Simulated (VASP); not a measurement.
A run of VASP 6.6.1:

The input POSCAR:

```
WSe2
1.0
    3.2149895971      0.0000000000      0.0000000000
   -1.6074947985      2.8703738804      0.0000000000
    0.0000000000      0.0000000000     31.2377754424
W Se
1 2
Direct
    0.3345561012      0.6691122024      0.2881127056
    0.6660552827      0.3321105654      0.3418535140
    0.6660552827      0.3321105654      0.2343718972
```

File INCAR.step1:

```
SYSTEM = WSe2
PREC = Accurate
ENCUT = 520
EDIFF = 1E-5
ISMEAR = 0
SIGMA = 0.01
LREAL = .FALSE.
LASPH = .TRUE.
NELM = 60
ALGO = Normal
ISIF = 2
LWAVE = .TRUE.
LDIPOL = .TRUE.
IDIPOL = 3
DIPOL = 0.5 0.5 0.288
NBANDS = 20
GGA = PE
```

INCAR.step2

```
SYSTEM = WSe2
PREC = Accurate
ENCUT = 520
EDIFF = 1E-7
ISMEAR = 0
SIGMA = 0.01
LREAL = .FALSE.
LASPH = .TRUE.
NELM = 60
ALGO = Normal
ISIF = 2
LWAVE = .FALSE.
LCHARG = .TRUE.
LDIPOL = .TRUE.
IDIPOL = 3
DIPOL = 0.5 0.5 0.288
GGA = PE
LHFCALC = .TRUE.
HFSCREEN = 0.2079
PRECFOCK = Normal
LELF = .TRUE.
LVHAR = .TRUE.
LVACPOTAV = .TRUE.
NBANDS = 20
ISTART = 1
```

File KPOINTS:

```
Automatic mesh
0
G
  6 6 1
  0 0 0
```

Potentials or basis: VASP PAW PBE potentials, release 64 (W_sv, Se).

The run is started by

```bash
$ cat potpaw_PBE.64/W_sv/POTCAR potpaw_PBE.64/Se/POTCAR > POTCAR
$ cp INCAR.step1 INCAR
$ mpirun -np 1 vasp_std > vasp.out
$ cp INCAR.step2 INCAR
$ mpirun -np 1 vasp_std > vasp.out
```

Hardware: 1 thread of Intel(R) Xeon(R) Platinum 8259CL CPU @ 2.50GHz (Skylake/Cascade Lake), with other jobs on the host.

Q: How long does it take, and how much memory?

A: Run time: 110 min on 1 thread of Intel(R) Xeon(R) Platinum 8259CL CPU @ 2.50GHz (Skylake/Cascade Lake), on a shared host, peak memory 0.59 GiB. Counts: k points 13.
